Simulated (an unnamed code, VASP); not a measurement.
**One calculation of Sb, two programs**

INCAR

```
SYSTEM = Sb
  PREC = Accurate
  ENCUT = 600
  EDIFF = 1E-6
  ISMEAR = -1
  SIGMA = 0.1
  LREAL = .FALSE.
  LASPH = .TRUE.
  NELM = 60
  ALGO = Normal
  ISIF = 3
  LWAVE = .FALSE.
  LCHARG = .FALSE.
  GGA = PS
  IBRION = 2
  NSW = 80
  EDIFFG = -0.05
```

The input KPOINTS:

```
regular mesh
0
G
  10 10 10
  0 0 0
```

Contents of POSCAR:

```
Sb
1.0
   -1.7250000000      1.7250000000      1.7250000000
    1.7250000000     -1.7250000000      1.7250000000
    1.7250000000      1.7250000000     -1.7250000000
Sb
1
Direct
    0.0000000000      0.0000000000      0.0000000000
```

Input for the unnamed code:

```yaml
crystal:
  lattice:
    - [-1.725, 1.725, 1.725]
    - [1.725, -1.725, 1.725]
    - [1.725, 1.725, -1.725]
  atoms:
    - { symbol: Sb, position: [0.0, 0.0, 0.0] }
basis:
  ecutwfc: 470.0
kpoints:
  mp_grid:
    grid: [10, 10, 10]
hamiltonian:
  xc: pbesol
  dispersion: none
scf:
  occupations:
    method: fermi_dirac
relax:
  f_tol: 0.05
  cell: {}
```

Alike in both runs: task relaxation of cell and atoms; functional PBEsol; k mesh 10 × 10 × 10; no spin polarisation.

|  | VASP | unnamed code |
| --- | --- | --- |
| version | VASP 6.6.1 | unnamed code |
| potentials or method | VASP PAW PBE potentials, release 64 (Sb), cutoff 600 eV | plane waves, PAW |
| occupations | fermi-dirac, width 0.1 eV | fermi-dirac |
| valence electrons in the cell | 5 | 15 |

|  | VASP | unnamed code | unnamed code less VASP |
| --- | --- | --- | --- |
| relaxed volume (Å³/atom) | 26.23 | 26.19 | -0.037 |
| relaxed cell length with the largest relative difference (Å) | 3.242 | 3.240 | -0.0015 |

VASP's potentials were made for PBE, not for PBEsol. VASP's potentials hold 5 valence electrons a cell and the unnamed code's 15, so a difference there can come from the potentials and not from the codes.

Neither program's run includes spin-orbit coupling. Noted on VASP's run: the volume moved by over 15 %.
